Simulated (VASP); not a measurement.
# CaSe (P1) in VASP: single point with r2SCAN

Aim: the single point of CaSe with r2SCAN.

Program: VASP 6.6.1. These are calculated values, not measurements. Logs are shortened: lines on timing, memory, paths and dates and some standing lists are left out, and cuts for length are marked.

### 1 The cell of the first run

The typed cell holds 4 atoms: a = 5.002 Å, b = 5.002 Å, c = 5.872 Å, α = 90.00°, β = 90.00°, γ = 120.00°.

### 2 Single point, r2SCAN

Input file POSCAR:

```
CaSe
1.0
    5.0022050000      0.0000000000      0.0000000000
   -2.5011020000      4.3320360000      0.0000000000
    0.0000000000      0.0000000000      5.8717510000
Ca Se
2 2
Direct
    0.3488351003      0.6880145964     -0.0691912855
    0.6563441813      0.3163614060      0.4569917900
    0.3304420271      0.6700357522      0.4328163779
    0.6961572600      0.3471587032      0.9529821684
```

Input file INCAR.step1:

```
ALGO     = Normal         # electronic algorithm
EDIFF    = 1E-4           # SCF threshold, eV
ENCUT    = 520            # plane-wave cutoff, eV
GGA      = PE             # functional
ISMEAR   = -1             # smearing method
LASPH    = T              # aspherical terms in the spheres
LCHARG   = F              # write CHGCAR
LREAL    = F              # projectors in reciprocal space
LWAVE    = T              # write WAVECAR
NBANDS   = 24             # bands
NELM     = 100            # most SCF steps
PREC     = Accurate       # precision mode
SIGMA    = 0.026          # smearing width, eV
```

Input file INCAR.step2:

```
ALGO     = Normal         # electronic algorithm
EDIFF    = 1E-6           # SCF threshold, eV
ENCUT    = 520            # plane-wave cutoff, eV
ISIF     = 2              # what is computed and relaxed
ISMEAR   = -1             # smearing method
ISTART   = 1            
LASPH    = T              # aspherical terms in the spheres
LCHARG   = T              # write CHGCAR
LELF     = T              # ELF
LMIXTAU  = T            
LREAL    = F              # projectors in reciprocal space
LVHAR    = T            
LWAVE    = F              # write WAVECAR
METAGGA  = R2SCAN         # meta-GGA
NBANDS   = 24             # bands
NELM     = 100            # most SCF steps
PREC     = Accurate       # precision mode
SIGMA    = 0.026          # smearing width, eV
```

Input file KPOINTS:

```
k-points
0
Gamma
  6 6 2
```

Potentials or basis: VASP PAW PBE potentials, release 64 (Ca_sv, Se).

Started as:

```sh
> cat potpaw_PBE.64/Ca_sv/POTCAR potpaw_PBE.64/Se/POTCAR > POTCAR
> cp INCAR.step1 INCAR
> mpirun -np 1 vasp_std > vasp.out
> cp INCAR.step2 INCAR
> mpirun -np 1 vasp_std > vasp.out
```

OUTCAR:

```text
EDIFF = 1E-6
   ENCUT = 520
   ISIF = 2
   ISMEAR = -1
   ISTART = 1
   LASPH = T
   LREAL = F
   METAGGA = R2SCAN
   NELM = 100
   PREC = Accurate

 ion  position               nearest neighbor table
   1  0.349  0.688  0.931-   4 2.83   4 2.86   3 2.93   3 2.95   4 2.98
   2  0.656  0.316  0.457-   3 2.80   4 2.92   3 2.92   3 2.95   4 2.96
   3  0.330  0.670  0.433-   2 2.80   2 2.92   1 2.93   2 2.95   1 2.95
   4  0.696  0.347  0.953-   1 2.83   1 2.86   2 2.92   2 2.96   1 2.98

  LATTYP: Found a hexagonal cell.
 ALAT       =     5.0022050000
 C/A-ratio  =     1.1738325398

  Lattice vectors:

 A1 = (   5.0022050000,   0.0000000000,   0.0000000000)
 A2 = (  -2.5011020000,   4.3320360000,   0.0000000000)
 A3 = (   0.0000000000,   0.0000000000,   5.8717510000)

Analysis of symmetry for initial positions (statically):
=====================================================================
 Subroutine PRICEL returns:
 Original cell was already a primitive cell.

 Routine SETGRP: Setting up the symmetry group for a
 hexagonal supercell.

 Subroutine GETGRP returns: Found  1 space group operations
 (whereof  1 operations were pure point group operations)
 out of a pool of 24 trial point group operations.

The static configuration has the point symmetry C_1 .

Analysis of symmetry for dynamics (positions and initial velocities):
=====================================================================
 Subroutine PRICEL returns:
 Original cell was already a primitive cell.

 Routine SETGRP: Setting up the symmetry group for a
 hexagonal supercell.

 Subroutine GETGRP returns: Found  1 space group operations
 (whereof  1 operations were pure point group operations)
 out of a pool of 24 trial point group operations.

The dynamic configuration has the point symmetry C_1 .

 Subroutine INISYM returns: Found  1 space group operations
 (whereof  1 operations are pure point group operations),
 and found     1 'primitive' translations

----------------------------------------------------------------------------------------

                                     Primitive cell

[... 82 lines left out ...]
   NGX,Y,Z   is equivalent  to a cutoff of  13.29, 13.29, 13.59 a.u.
   NGXF,Y,Z  is equivalent  to a cutoff of  26.59, 26.59, 27.18 a.u.
 SYSTEM =  unknown system
   PREC   = accura    normal or accurate (medium, high low for compatibility)
   ISTART =      1    job   : 0-new  1-cont  2-samecut
   ICHARG =      0    charge: 1-file 2-atom 10-const
   ISPIN  =      1    spin polarized calculation?
   LNONCOLLINEAR =      F non collinear calculations
   LSORBIT =      F    spin-orbit coupling
   LASPH  =      T    aspherical Exc in radial PAW
   ENCUT  =  520.0 eV  38.22 Ry    6.18 a.u.   9.30  9.30 10.92*2*pi/ulx,y,z
   NELM   =    100;   NELMIN=  2; NELMDL=  0     # of ELM steps
   EDIFF  = 0.1E-05   stopping-criterion for ELM
   LREAL  =      F    real-space projection
   EDIFFG = 0.1E-04   stopping-criterion for IOM
   NSW    =      0    number of steps for IOM
   IBRION =     -1    ionic relax: 0-MD 1-quasi-New 2-CG
   NFREE  =      0    steps in history (QN), initial steepest desc. (CG)
   ISIF   =      2    stress and relaxation
   ISYM   =      2    0-nonsym 1-usesym 2-fastsym
   POTIM  = 0.5000    time-step for ionic-motion
   TEBEG  =    0.0;   TEEND  =   0.0 temperature during run
   PSTRESS=    0.0 pullay stress
   NELECT =      32.0000    total number of electrons
   NUPDOWN=      -1.0000    fix difference up-down
   EMIN   =  10.00;   EMAX   =-10.00  energy-range for DOS
   EFERMI =   0.00;   METHOD = LEGACY
   ISMEAR =    -1;   SIGMA  =   0.03  broadening in eV -4-tet -1-fermi 0-gaus
   EFERMI_NEDOS =   21; number of points for ismear=-14 and -15
   IALGO  =     38    algorithm
   IMIX   =      4    mixing-type and parameters
     AMIX     =   0.40;   BMIX     =  1.00
     AMIX_MAG =   1.60;   BMIX_MAG =  1.00
  volume/ion in A,a.u.               =      31.81       214.66
  Fermi-wavevector in a.u.,A,eV,Ry     =   1.033359  1.952765 14.528712  1.067830
  Thomas-Fermi vector in A             =   2.167602
   LORBIT       =      0    0 simple, 1 ext, 2 COOP (PROOUT), +10 PAW based schemes
   METAGGA = R2SCAN    functional components
   LHFCALC =     F    Hartree Fock is set to
   AEXX    =    0.0000 exact exchange contribution
   IVDW    =     0    specifies the selected vdW correction
   LEPSILON=     F    determine dielectric tensor
   LRPA    =     F    only Hartree local field effects (RPA)
 non-spin polarized calculation
  energy-cutoff  :      520.00
  volume of cell :      127.24
 maximum number of plane-waves:      3446
 NGX is ok and might be reduce to    40
   NGX = 19   NGY = 19   NGZ = 21

 number of electron      31.9999999 magnetization

 Free energy of the ion-electron system (eV)
  ---------------------------------------------------
  ext. energy  EPLUGINS =         0.00000000
  ---------------------------------------------------
  free energy    TOTEN  =       -51.24823399 eV

  energy without entropy =      -51.24823399  energy(sigma->0) =      -51.24823399

 E-fermi :   1.5688     XC(G=0):  -8.4581

 val. band max:        0.9142315350   @ k =   0.0000   0.0000   0.0000
 cond. band min:       3.7906960039   @ k =   0.3333   0.3333   0.0000
 fundamental gap:      2.8764644690
 Fermi energy:         1.5687969316

 k-point     1 :       0.0000    0.0000    0.0000
  band No.  band energies     occupation
      1     -40.5366      2.00000
      2     -40.5273      2.00000
      3     -20.7067      2.00000
      4     -20.7020      2.00000
      5     -20.6969      2.00000
      6     -20.6783      2.00000
[... 637 lines left out ...]
     23       6.8800      0.00000
     24       7.0342      0.00000

 [... further k-points ...]
[... 5 lines left out ...]
  --------------------------------------------------------------------------------------
  -------------------------------------------------------------------------------------
  Total       -0.2992749      0.8842036      0.5781708      0.5847021     -0.0276752     -0.0466528
  in kB       -3.7684239     11.1337560      7.2802375      7.3624785     -0.3484821     -0.5874450
  external PRESSURE =       4.8818565 kB  Pullay stress =       0.0000000 kB

 VOLUME and BASIS-vectors are now :
 -----------------------------------------------------------------------------
  energy-cutoff  :      520.00
  volume of cell :      127.24
      direct lattice vectors                 reciprocal lattice vectors
     5.002205000  0.000000000  0.000000000     0.199911839  0.115419147  0.000000000
    -2.501102000  4.332036000  0.000000000     0.000000000  0.230838340  0.000000000
     0.000000000  0.000000000  5.871751000     0.000000000  0.000000000  0.170306949

 POSITION                                       TOTAL-FORCE (eV/Angst)
 -----------------------------------------------------------------------------------
      0.02415      2.98050      5.46548         0.268023     -0.175011      0.223280
      2.49192      1.37049      2.68334         0.004770      0.452313     -0.263979
     -0.02289      2.90262      2.54139         0.123964     -0.290851      0.214150
      2.61404      1.50390      5.59567        -0.396757      0.013549     -0.173452
 -----------------------------------------------------------------------------------
    total drift:                                0.001686      0.001005      0.002049

  FREE ENERGIE OF THE ION-ELECTRON SYSTEM (eV)
  ---------------------------------------------------
  free  energy   TOTEN  =       -51.2482339931 eV

  energy  without entropy=      -51.2482339931  energy(sigma->0) =      -51.24823399
```

OSZICAR.step1:

```text
N       E                     dE             d eps       ncg     rms          rms(c)
DAV:   1     0.268839327930E+03    0.26884E+03   -0.14886E+04  1936   0.120E+03
DAV:   2     0.136011528759E+01   -0.26748E+03   -0.25622E+03  2200   0.327E+02
DAV:   3    -0.178594840944E+02   -0.19220E+02   -0.19076E+02  3136   0.728E+01
DAV:   4    -0.190216628370E+02   -0.11622E+01   -0.11589E+01  3128   0.159E+01
DAV:   5    -0.190645698204E+02   -0.42907E-01   -0.42901E-01  2696   0.197E+00    0.613E+00
DAV:   6    -0.184558032975E+02    0.60877E+00   -0.10704E+00  2544   0.356E+00    0.370E+00
DAV:   7    -0.183696800865E+02    0.86123E-01   -0.50915E-01  2744   0.298E+00    0.124E+00
DAV:   8    -0.183816157902E+02   -0.11936E-01   -0.64024E-02  2544   0.141E+00    0.205E-01
DAV:   9    -0.183836144277E+02   -0.19986E-02   -0.55404E-03  2512   0.433E-01    0.149E-01
DAV:  10    -0.183859968632E+02   -0.23824E-02   -0.30392E-03  2400   0.264E-01    0.456E-02
DAV:  11    -0.183861158165E+02   -0.11895E-03   -0.72183E-04  2584   0.160E-01    0.223E-02
DAV:  12    -0.183861346264E+02   -0.18810E-04   -0.52395E-05  1880   0.359E-02
   1 F= -.18386135E+02 E0= -.18386135E+02  d E =-.373592E-10
```

Wall time 8.5 min (1 thread of Intel Xeon Platinum 8259CL at 2.50GHz (Skylake/Cascade Lake), shared host); peak memory 0.35 GiB.

What came out:

| Property | Result |
| --- | --- |
| Free energy | -51.2482 eV |
| Pressure | 0.5 GPa |
| Largest force | 0.524 eV/Å |
| Band gap on the k mesh | 2.88 eV, indirect (least direct gap 3.03 eV) |

Forces in eV/Å, atoms in the order of the input:
```
Ca   0.268 -0.175  0.223
Ca   0.005  0.452 -0.264
Se   0.124 -0.291  0.214
Se  -0.397  0.014 -0.173
```

Caveat: the k points lie up to 0.54 Å⁻¹ apart; the PAW data sets were made with another functional, which shifts forces and pressure a little. r2SCAN opens gaps a little over a GGA but as a rule still falls short of measured ones.
